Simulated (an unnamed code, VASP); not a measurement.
## GeSb4Te7 in VASP and in the unnamed code

```
Ge Sb Te
1.0
     4.28930    0.00000    0.00000
    -2.14465    3.71464    0.00000
     0.00000    0.00000   24.63778
Ge Sb Te
1 4 7
Direct
  0.00000 0.00000 0.50000
  0.66667 0.33333 0.91890
  0.33333 0.66667 0.34975
  0.33333 0.66667 0.08110
  0.66667 0.33333 0.65025
  0.33333 0.66667 0.84973
  0.66667 0.33333 0.15027
  0.00000 0.00000 0.71898
  0.66667 0.33333 0.43139
  0.33333 0.66667 0.56861
  0.00000 0.00000 0.00000
  0.00000 0.00000 0.28102
```

Alike in both runs: task relaxation of cell and atoms; functional PBE; k mesh 6 × 6 × 1; occupations gaussian, width 0.05 eV; no spin polarisation.

```csv
,VASP,unnamed code
version,VASP 6.6.1,unnamed code
potentials or method,"VASP PAW PBE potentials, release 64 (Ge_d, Sb, Te)","scalar-relativistic, plane waves, PAW"
plane-wave cutoff (eV),600,420
valence electrons in the cell,76,186
```

|  | VASP | unnamed code | unnamed code less VASP |
| --- | --- | --- | --- |
| gap on the k mesh at the Fermi level, each at its own relaxed structure (eV) | 0.60 | 0.59 | -0.010 |
| relaxed volume (Å³/atom) | 33.16 | 33.15 | -0.007 |
| relaxed length of the cell vector where the two differ most in proportion (Å) | 24.738 | 24.627 | -0.1111 |

VASP's potentials hold 76 valence electrons a cell and the unnamed code's 186, so a difference there can come from the potentials and not from the codes.

Neither program's run includes spin-orbit coupling.

Run times:

- unnamed code: 20 s of wall time on 4 threads of an Intel Xeon Platinum 8488C (Sapphire Rapids), started by `dft run input.yaml --threads 4 --pin off --max-ram 10240MiB --backend cpu --events-out ev --progress --plain --runs-dir out`.

Each time is that of a single run on a host shared with other jobs, which can slow it. The unnamed code's time covers its whole relaxation, of 4 steps. The unnamed code was a development build.
